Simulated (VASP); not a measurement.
# Cu3Sn (Fm-3m) in VASP: single point with LDA

Aim: the single point of Cu3Sn with LDA.

Everything below comes from runs of VASP 6.6.1. Logs are shortened: lines on timing, memory, paths and dates and some standing lists are left out, and cuts for length are marked.

## 1. The cell of the first run

Symmetry: Fm-3m, No. 225, cubic system. Conventional cell: a = 6.166 Å, b = 6.166 Å, c = 6.166 Å, α = 90.00°, β = 90.00°, γ = 90.00°. Cu (site symmetry m-3m) has 8 Cu at 2.67 Å and 6 Sn at 3.08 Å within 3.5 Å. Cu (site symmetry -43m) has 4 Sn at 2.67 Å and 10 Cu at 2.67 to 3.08 Å within 3.5 Å. Sn (site symmetry m-3m) has 14 Cu at 2.67 to 3.08 Å within 3.5 Å.

## 2. Single point, LDA

The input, INCAR:

```
  PREC = Accurate
  ENCUT = 600
  EDIFF = 1E-6
  ISMEAR = 0
  SIGMA = 0.1
  LREAL = F
  LASPH = T
  NELM = 120
  ALGO = Normal
  ISIF = 2
  LWAVE = F
  LCHARG = F
  NBANDS = 32
  GGA_COMPAT = F
```

The input, KPOINTS:

```
Automatic mesh
0
Gamma
  12 12 12
```

The input, POSCAR:

```
Cu3Sn
1.0
    0.0000000000      3.0830250000      3.0830250000
    3.0830250000      0.0000000000      3.0830250000
    3.0830250000      3.0830250000      0.0000000000
Cu Sn
3 1
Direct
    0.5000000000      0.5000000000      0.5000000000
    0.7500000000      0.7500000000      0.7500000000
    0.2500000000      0.2500000000      0.2500000000
    0.0000000000      0.0000000000      0.0000000000
```

Potentials or basis: VASP PAW LDA potentials, release 64 (Cu, Sn_d).

The run is started by

```sh
cat potpaw_LDA.64/Cu/POTCAR potpaw_LDA.64/Sn_d/POTCAR > POTCAR
mpirun -np 1 vasp_std > vasp.out
```

OUTCAR:

```text
PREC = Accurate
   ENCUT = 600
   EDIFF = 1E-6
   ISMEAR = 0
   LREAL = F
   LASPH = T
   NELM = 120
   ISIF = 2

 ion  position               nearest neighbor table
   1  0.500  0.500  0.500-   3 2.67   2 2.67   3 2.67   2 2.67   3 2.67   3 2.67   2 2.67   2 2.67
                             4 3.08   4 3.08   4 3.08   4 3.08   4 3.08   4 3.08
   2  0.750  0.750  0.750-   1 2.67   1 2.67   4 2.67   4 2.67   1 2.67   1 2.67   4 2.67   4 2.67

   3  0.250  0.250  0.250-   4 2.67   1 2.67   4 2.67   1 2.67   4 2.67   4 2.67   1 2.67   1 2.67

   4  0.000  0.000  0.000-   2 2.67   2 2.67   3 2.67   3 2.67   2 2.67   2 2.67   3 2.67   3 2.67
                             1 3.08   1 3.08   1 3.08   1 3.08   1 3.08   1 3.08

  LATTYP: Found a face centered cubic cell.
 ALAT       =     6.1660500000

  Lattice vectors:

 A1 = (   0.0000000000,   3.0830250000,   3.0830250000)
 A2 = (   3.0830250000,   0.0000000000,   3.0830250000)
 A3 = (   3.0830250000,   3.0830250000,   0.0000000000)

Analysis of symmetry for initial positions (statically):
=====================================================================
 Subroutine PRICEL returns:
 Original cell was already a primitive cell.

 Routine SETGRP: Setting up the symmetry group for a
 face centered cubic supercell.

 Subroutine GETGRP returns: Found 48 space group operations
 (whereof 48 operations were pure point group operations)
 out of a pool of 48 trial point group operations.

The static configuration has the point symmetry O_h .

Analysis of symmetry for dynamics (positions and initial velocities):
=====================================================================
 Subroutine PRICEL returns:
 Original cell was already a primitive cell.

 Routine SETGRP: Setting up the symmetry group for a
 face centered cubic supercell.

 Subroutine GETGRP returns: Found 48 space group operations
 (whereof 48 operations were pure point group operations)
 out of a pool of 48 trial point group operations.

The dynamic configuration has the point symmetry O_h .

 Subroutine INISYM returns: Found 48 space group operations
 (whereof 48 operations are pure point group operations),
 and found     1 'primitive' translations

----------------------------------------------------------------------------------------

                                     Primitive cell

  volume of cell :      58.6086

  direct lattice vectors                    reciprocal lattice vectors
     0.000000000  3.083025000  3.083025000    -0.162178380  0.162178380  0.162178380
[... 90 lines left out ...]
   EDIFF  = 0.1E-05   stopping-criterion for ELM
   LREAL  =      F    real-space projection
   EDIFFG = 0.1E-04   stopping-criterion for IOM
   NSW    =      0    number of steps for IOM
   IBRION =     -1    ionic relax: 0-MD 1-quasi-New 2-CG
   NFREE  =      0    steps in history (QN), initial steepest desc. (CG)
   ISIF   =      2    stress and relaxation
   ISYM   =      2    0-nonsym 1-usesym 2-fastsym
   POTIM  = 0.5000    time-step for ionic-motion
   TEBEG  =    0.0;   TEEND  =   0.0 temperature during run
   PSTRESS=    0.0 pullay stress
   NELECT =      47.0000    total number of electrons
   NUPDOWN=      -1.0000    fix difference up-down
   EMIN   =  10.00;   EMAX   =-10.00  energy-range for DOS
   EFERMI =   0.00;   METHOD = LEGACY
   ISMEAR =     0;   SIGMA  =   0.10  broadening in eV -4-tet -1-fermi 0-gaus
   EFERMI_NEDOS =   21; number of points for ismear=-14 and -15
   IALGO  =     38    algorithm
   IMIX   =      4    mixing-type and parameters
     AMIX     =   0.40;   BMIX     =  1.00
     AMIX_MAG =   1.60;   BMIX_MAG =  1.00
  volume/ion in A,a.u.               =      14.65        98.88
  Fermi-wavevector in a.u.,A,eV,Ry     =   1.520969  2.874215 31.474999  2.313347
  Thomas-Fermi vector in A             =   2.629748
   LORBIT       =      0    0 simple, 1 ext, 2 COOP (PROOUT), +10 PAW based schemes
   GGA     = CA    functional components
   LHFCALC =     F    Hartree Fock is set to
   AEXX    =    0.0000 exact exchange contribution
   IVDW    =     0    specifies the selected vdW correction
   LEPSILON=     F    determine dielectric tensor
   LRPA    =     F    only Hartree local field effects (RPA)
 non-spin polarized calculation
 Gauss-broadening in eV      SIGMA  =   0.10
  energy-cutoff  :      600.00
  volume of cell :       58.61
 maximum number of plane-waves:      1980
   NGX = 17   NGY = 17   NGZ = 17

 number of electron      47.0000021 magnetization

 Free energy of the ion-electron system (eV)
  ---------------------------------------------------
  ext. energy  EPLUGINS =         0.00000000
  ---------------------------------------------------
  free energy    TOTEN  =       -18.22688423 eV

  energy without entropy =      -18.22048051  energy(sigma->0) =      -18.22368237

 E-fermi :   8.6971     XC(G=0): -12.4481

 val. band max:        8.6919245387   @ k =  -0.3333   0.0833   0.0000
 cond. band min:       8.7191168275   @ k =  -0.4167   0.1667   0.0000
 fundamental gap:      0.0271922888
 Fermi energy:         8.6971242805

 k-point     1 :       0.0000    0.0000    0.0000
  band No.  band energies     occupation
      1     -12.8912      2.00000
      2     -12.8912      2.00000
      3     -12.8912      2.00000
      4     -12.8425      2.00000
      5     -12.8425      2.00000
      6      -2.5693      2.00000
[... 829 lines left out ...]
     31      16.8101      0.00000
     32      20.7611      0.00000

 [... further k-points ...]

------------------------ aborting loop because EDIFF is reached ----------------------------------------

  FORCE on cell =-STRESS in cart. coord.  units (eV):
  Direction    XX          YY          ZZ          XY          YZ          ZX
  --------------------------------------------------------------------------------------
  -------------------------------------------------------------------------------------
  Total       -3.5599144     -3.5599144     -3.5599144     -0.0000000     -0.0000000      0.0000000
  in kB      -97.3170649    -97.3170649    -97.3170649     -0.0000000     -0.0000000      0.0000000
  external PRESSURE =     -97.3170649 kB  Pullay stress =       0.0000000 kB

 VOLUME and BASIS-vectors are now :
 -----------------------------------------------------------------------------
  energy-cutoff  :      600.00
  volume of cell :       58.61
      direct lattice vectors                 reciprocal lattice vectors
     0.000000000  3.083025000  3.083025000    -0.162178380  0.162178380  0.162178380
     3.083025000  0.000000000  3.083025000     0.162178380 -0.162178380  0.162178380
     3.083025000  3.083025000  0.000000000     0.162178380  0.162178380 -0.162178380

 POSITION                                       TOTAL-FORCE (eV/Angst)
 -----------------------------------------------------------------------------------
      3.08303      3.08303      3.08303        -0.000000     -0.000000      0.000000
      4.62454      4.62454      4.62454         0.000000      0.000000     -0.000000
      1.54151      1.54151      1.54151        -0.000000     -0.000000     -0.000000
      0.00000      0.00000      0.00000        -0.000000     -0.000000      0.000000
 -----------------------------------------------------------------------------------
    total drift:                                0.000000      0.000000      0.000000

  FREE ENERGIE OF THE ION-ELECTRON SYSTEM (eV)
  ---------------------------------------------------
  free  energy   TOTEN  =       -18.2268842295 eV

  energy  without entropy=      -18.2204805076  energy(sigma->0) =      -18.22368237
```

stdout:

```text
POSCAR found type information on POSCAR CuSn
 POSCAR found :  2 types and       4 ions
 scaLAPACK will be used
 LDA part: xc-table for (Slater(with rela. corr.)+CA(PZ))
 , standard interpolation
 POSCAR, INCAR and KPOINTS ok, starting setup
 FFT: planning ... GRIDC
 FFT: planning ... GRID_SOFT
 FFT: planning ... GRID
 WAVECAR not read
 entering main loop
```

Wall time 3.4 min (1 thread of Intel Xeon 8481C, shared host); peak memory 0.27 GiB.

What came out:

| Quantity | Value |
| --- | --- |
| Free energy | -18.2269 eV |
| Pressure | -9.7 GPa |
| Band gap on the k mesh | zero (an odd number of electrons rules out a gap without spin polarisation) |

Caveat: the cell stands under tension; spin-orbit coupling is left out, which moves the levels of the heavy elements.

The gap in the log of VASP goes by the Fermi energy; the results here count the filled bands.